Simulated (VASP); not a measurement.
GaN, 2 atoms in the cell. Symmetry: R3m, No. 160, trigonal system. Conventional cell: a = 3.364 Å, b = 3.364 Å, c = 7.005 Å, α = 90.00°, β = 90.00°, γ = 120.00°. Ga (site symmetry 3m) has 4 N at 1.75 to 2.03 Å within 2.3 Å. Within 2.3 Å of N (site symmetry 3m) lie 4 Ga at 1.75 to 2.03 Å.  This cell differs from its parent crystal: ratio of the length along [111] to the lengths across it x 0.85, volume and fractional coordinates fixed.

| Property | Result |
| --- | --- |
| Program | VASP 6.6.1 |
| Task | single point |
| Functional | PBE |
| Potentials or basis | VASP PAW PBE potentials, release 64 (Ga_d, N) |
| Cutoff | 520 eV |
| k mesh | 12 × 12 × 12 |
| Occupations | gaussian, width 0.05 eV |
| Spin | no spin polarisation |
| Dipole correction | no |
| Further INCAR settings | ALGO = Normal; EDIFF = 1e-07; NBANDS = 16 |

Potentials or basis: VASP PAW PBE potentials, release 64 (Ga_d, N).

Command:

```sh
$ cat potpaw_PBE.64/Ga_d/POTCAR potpaw_PBE.64/N/POTCAR > POTCAR
$ mpirun -np 1 vasp_std > vasp.out
```

Hardware: 1 thread of Intel(R) Xeon(R) 6975P-C (Granite Rapids) (shared host).

Question: Estimate the wall time of this run.

Answer: Wall time 18 s on 1 thread of Intel(R) Xeon(R) 6975P-C (Granite Rapids), with other jobs on the host, peak memory 0.19 GiB. Counts: scf iterations 13, k points 189.
